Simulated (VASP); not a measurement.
Input of a VASP 6.6.1 run:

Contents of INCAR:

```
PREC = Accurate ; ENCUT = 500
EDIFF = 1E-7 ; ISMEAR = 0
SIGMA = 0.1 ; LREAL = F
LASPH = T ; NELM = 120
ALGO = Normal ; ISIF = 3
LWAVE = F ; LCHARG = F
GGA = PS ; IBRION = 2
NSW = 100 ; EDIFFG = -0.01
GGA_COMPAT = F ; NELMIN = 4
```

The input KPOINTS:

```
Automatic mesh
0
Gamma
  16 16 16
```

POSCAR

```
Bi
1.0
    3.3001773526      0.0000000000      0.0000000000
    0.0000000000      3.3001773526      0.0000000000
    0.0000000000      0.0000000000      3.3001773526
Bi
1
Direct
    0.0000000000      0.0000000000      0.0000000000
```

Potentials or basis: VASP PAW PBE potentials, release 64 (Bi_d).

The run is started by

```bash
$ cat potpaw_PBE.64/Bi_d/POTCAR > POTCAR
$ mpirun -np 1 vasp_std > vasp.out
```

Task: Predict the relaxed volume.

Result: 33.35 Å³/atom.

Task: Estimate the band gap on the k mesh.

Result: Zero (an odd number of electrons rules out a gap without spin polarisation).

Final structure:
```
CELL_PARAMETERS angstrom
3.21894 0.00000 0.00000
0.00000 3.21894 0.00000
0.00000 0.00000 3.21894
ATOMIC_POSITIONS crystal
Bi 0.00000 0.00000 0.00000
```

Caveat: the PAW data sets were made with another functional, which shifts forces and pressure a little; spin-orbit coupling is left out, which moves the levels of the heavy elements.

Time and hardware: the PBEsol cell relaxation behind this took 50 s of wall time on one MPI rank of Intel Xeon 8481C. The host was shared, so the time is rough.
